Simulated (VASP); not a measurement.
The system is Al3GaN4.

```xyz
8
Lattice="3.1149 0.0000 0.0000 0.0000 3.1149 0.0000 0.0000 0.0000 8.7889" Properties=species:S:1:pos:R:3 pbc="T T T"
Al    0.0000    0.0000    6.6248
Al    1.5574    1.5574    0.0000
Al    0.0000    0.0000    2.1641
N     0.0000    1.5574    7.7058
N     1.5574    0.0000    1.0830
N     0.0000    1.5574    3.2325
N     1.5574    0.0000    5.5564
Ga    1.5574    1.5574    4.3944
```

Base run:

* Program: VASP 6.6.1
* Functional: PBE
* Potentials or basis: VASP PAW PBE potentials, release 64 (Al, N, Ga_d)
* Cutoff: 520 eV
* k mesh: 8 × 8 × 4
* Occupations: gaussian, width 0.01 eV
* Spin: no spin polarisation

Its results: band gap on the k mesh 3.26 eV (least direct gap 3.38 eV); pressure 4.8 GPa; largest force 0.106 eV/Å.

**Question.** The run is repeated on the same cell with these changes: functional from PBE to r2SCAN; k mesh from 8 × 8 × 4 to 6 × 6 × 4. What comes out?

**Answer.** Band gap on the k mesh 3.82 eV (least direct gap 3.93 eV); pressure 0.0 GPa; largest force 0.094 eV/Å.

Several settings changed at once.

Caveats: the cell stands under pressure (at least some runs); the PAW data sets were made with another functional, which shifts forces and pressure a little (at least some runs).

A k mesh can miss the band edges.

Wall time of the runs with 8 atoms in the input: PBE single point, 50 s; r2SCAN single point, 1.8 min. They ran on one MPI rank of Intel Xeon 6975P-C (Granite Rapids). Launch command: `mpirun -np 1 vasp_std > vasp.out`. Each time covers all that its run computed. The hosts were shared, so the times are rough.
